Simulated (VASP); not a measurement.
PtS2, 3 atoms in the cell. The structure is trigonal, space group P-3m1 (No. 164). The conventional cell has a = 3.543 Å, b = 3.543 Å, c = 5.039 Å, α = 90.00°, β = 90.00°, γ = 120.00°. Within 3.1 Å of Pt (site symmetry -3m) lie 6 S at 2.34 Å. S (site symmetry 3m) has 3 Pt at 2.34 Å and 3 S at 3.07 Å within 3.1 Å. 

- Program: VASP 6.6.1
- Task: single point
- Functional: PBEsol
- Potentials or basis: VASP PAW PBE potentials, release 64 (Pt, S)
- Cutoff: 500 eV
- k mesh: 8 × 8 × 5
- Occupations: methfessel-paxton, width 0.13 eV
- Spin: non-collinear spin, zero start, spin-orbit coupling
- Starting moments: [[0.0, 0.0, 0.0], [0.0, 0.0, 0.0], [0.0, 0.0, 0.0]] μB
- Dipole correction: no
- Further INCAR settings: ALGO = Normal; EDIFF = 1e-06; NBANDS = 35

Potentials or basis: VASP PAW PBE potentials, release 64 (Pt, S).

Launch:

```sh
$ cat potpaw_PBE.64/Pt/POTCAR potpaw_PBE.64/S/POTCAR > POTCAR
$ mpirun -np 1 vasp_ncl > vasp.out
```

Hardware: 1 thread of Intel Xeon 8481C (shared host).

Task: Estimate the wall time of this run.

Result: Wall time 3.1 min on 1 thread of Intel Xeon 8481C (shared host), peak memory 0.36 GiB. Counts: scf iterations 13, k points 40.
